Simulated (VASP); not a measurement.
Wanted: the native input for a VASP 6.6.1 run.

| Property | Result |
| --- | --- |
| Task | single point |
| Functional | PBE |
| Potentials or basis | VASP PAW PBE potentials, release 64 (Be, Te, Se) |
| Cutoff | 600 eV |
| k mesh | 6 × 6 × 2 |
| Occupations | gaussian, width 0.1 eV |
| Spin | no spin polarisation |
| Dipole correction | no |
| Further INCAR settings | ALGO = Normal; EDIFF = 1e-06; NBANDS = 21 |

The structure of Be3TeSe2 lies in POSCAR:

```
Be3TeSe2
1.0
    3.7960016856      0.0000000000      0.0000000000
   -1.8980008428      3.2874338926      0.0000000000
    0.0000000000      0.0000000000      9.2368377419
Be Te Se
3 1 2
Direct
    0.6666666667      0.3333333333      0.9013866251
    0.0000000000      0.0000000000      0.2652952699
    0.3333333333      0.6666666667      0.5837008241
    0.0000000000      0.0000000000      0.9997770282
    0.6666666667      0.3333333333      0.6595594342
    0.3333333333      0.6666666667      0.3402808185
```

The input as run:

INCAR

```
ALGO = Normal ; EDIFF = 1E-6
ENCUT = 600 ; GGA = PE
GGA_COMPAT = F ; ISIF = 2
ISMEAR = 0 ; LASPH = T
LCHARG = F ; LREAL = F
LWAVE = F ; NBANDS = 21
NELM = 120 ; PREC = Accurate
SIGMA = 0.1
```

KPOINTS

```
k-points
0
Gamma
  6 6 2
```

Potentials or basis: VASP PAW PBE potentials, release 64 (Be, Te, Se).

The run is started by

```console
$ cat potpaw_PBE.64/Be/POTCAR potpaw_PBE.64/Te/POTCAR potpaw_PBE.64/Se/POTCAR > POTCAR
$ mpirun -np 1 vasp_std > vasp.out
```

It gave:

* Pressure: -0.1 GPa
* Largest force: 0.044 eV/Å
* Band gap on the k mesh: 1.79 eV (least direct gap 2.57 eV)

Caveat: spin-orbit coupling is left out, which moves the levels of the heavy elements.

Run time: 33 s on 1 thread of Intel Xeon 8481C, with other jobs on the host, peak memory 0.27 GiB.
